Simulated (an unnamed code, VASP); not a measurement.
This is a calculation of CuO for VASP 6.6.1.

File INCAR:

```
SYSTEM = CuO
PREC = Accurate
ENCUT = 520
EDIFF = 1E-7
ISMEAR = -1
SIGMA = 0.05
LREAL = .FALSE.
LASPH = .TRUE.
NELM = 100
ALGO = Normal
ISIF = 2
LWAVE = .FALSE.
LCHARG = .FALSE.
NBANDS = 25
```

The input KPOINTS:

```
Automatic mesh
0
G
  9 9 5
  0 0 0
```

File POSCAR:

```
CuO
1.0
    1.9503245957     -2.1095876644      0.0000000000
    1.9503245957      2.1095876644      0.0000000000
    0.0000000000      0.0000000000      5.0506754463
Cu O
2 2
Direct
    0.5000000000      0.0000000000      0.0000000000
    0.0000000000      0.5000000000      0.5000000000
    0.5000000000      0.5000000000      0.2500000000
    0.5000000000      0.5000000000      0.7500000000
```

Potentials or basis: VASP PAW LDA potentials, release 64 (Cu, O).

Launch:

```bash
$ cat potpaw_LDA.64/Cu/POTCAR potpaw_LDA.64/O/POTCAR > POTCAR
$ mpirun -np 1 vasp_std > vasp.out
```

Q: Set up the same calculation for the unnamed code. Potentials there: all-electron LAPW, scalar-relativistic.

A: As run (the cutoff follows the program's own potentials):

The input input.yaml:

```yaml
crystal:
  lattice:
    - [1.9503245957, -2.1095876644, 0.0]
    - [1.9503245957, 2.1095876644, 0.0]
    - [0.0, 0.0, 5.0506754463]
  atoms:
    - { symbol: Cu, position: [0.5, 0.0, 0.0] }
    - { symbol: Cu, position: [0.0, 0.5, 0.5] }
    - { symbol: O, position: [0.5, 0.5, 0.25] }
    - { symbol: O, position: [0.5, 0.5, 0.75] }
kpoints:
  mp_grid: { grid: [9, 9, 5] }
scf:
  occupations: { method: fermi_dirac, width: 0.05 }
hamiltonian:
  xc: lda
  pseudopotentials: { kind: all_electron, lapw: { basis_error: 0.002 } }
output:
  forces: true
  stress: true
  eigenvalues: true
```

Potentials or basis: all-electron LAPW, scalar-relativistic.

Command:

```sh
$ dft run input.yaml --threads 2 --pin off --max-ram 8192MiB --backend cpu --events-out ev --progress --plain --runs-dir out
```

Both were run:

|  | VASP | unnamed code | unnamed code less VASP |
| --- | --- | --- | --- |
| gap on the k mesh at the Fermi level (eV) | none | none | - |
| pressure (GPa) | -1.4 | -2.2 | -0.76 |
| traceless stress, the component that is largest in VASP (GPa) | -0.72 | -0.67 | +0.049 |

LDA's correlation is that of Perdew and Zunger in VASP and of Perdew and Wang (1992) in the unnamed code. A gap of «none» marks a metal or a gap that the smearing closes. The unnamed code ran all-electron here, and VASP with PAW potentials.

Run times:

- unnamed code: 43 s of wall time on 2 threads of an Arm Neoverse N1, started by `dft run input.yaml --threads 2 --pin off --max-ram 8192MiB --backend cpu --events-out ev --progress --plain --runs-dir out`.

Each time is that of a single run on a shared host, so it is rough. A run may also have computed things that aren't shown. The unnamed code was a development build.
